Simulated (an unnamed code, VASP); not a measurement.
**P: VASP beside the unnamed code**

```xyz
4
Lattice="1.6477 -5.4650 0.0000 1.6477 5.4650 0.0000 0.0000 0.0000 4.5436" Properties=species:S:1:pos:R:3 pbc="T T T"
P     1.6477   -4.4173    2.6754
P     1.6477    4.4173    1.8683
P     1.6477   -1.0477    0.4035
P     1.6477    1.0477    4.1401
```

Alike in both runs: functional PBEsol-based screened hybrid with a share of 0.25 of exact exchange and HFSCREEN = 0.207; k mesh 4 × 4 × 3; occupations fermi-dirac, width 0.05 eV; no spin polarisation.

|  | VASP | unnamed code |
| --- | --- | --- |
| version | VASP 6.6.1 | unnamed code |
| potentials or method | VASP PAW PBE potentials, release 64 (P) | unnamed-code PAW |
| plane-wave cutoff (eV) | 520 | 420 |
| valence electrons in the cell | 20 | 20 |
| task | single point | band structure |

VASP gave:

```
gap on the k mesh at the Fermi level (eV)                     : 0.63
least direct gap on the mesh (eV)                             : 0.63
pressure (GPa)                                                : -2.1
traceless stress, the component that is largest in VASP (GPa) : 1.11
rms of the force components (eV/Å)                            : 0.122
```

Task: Which values does the unnamed code return?

Result: gap on the k mesh at the Fermi level (eV): 0.61; least direct gap on the mesh (eV): 0.61; pressure (GPa): -1.7; traceless stress, the component that is largest in VASP (GPa): 1.14; rms of the force components (eV/Å): 0.106.

VASP's potentials were made for PBE, not for PBEsol-based screened hybrid. Atom by atom the forces differ by 0.035 eV/Å (rms over components).

The k mesh is coarse, so the values compare programs but aren't converged.

Time and hardware:

- unnamed code: 11 min of wall time on 2 threads of an Intel Xeon at 2.5 GHz (Skylake/Cascade Lake), started by `dft run input.yaml --threads 2 --pin off --max-ram 5632MiB --backend cpu --events-out ev --progress --plain --runs-dir out`.

Each run was timed once on a host shared with other jobs, which can slow it. A run may also have computed things that aren't shown. The unnamed code was a development build.
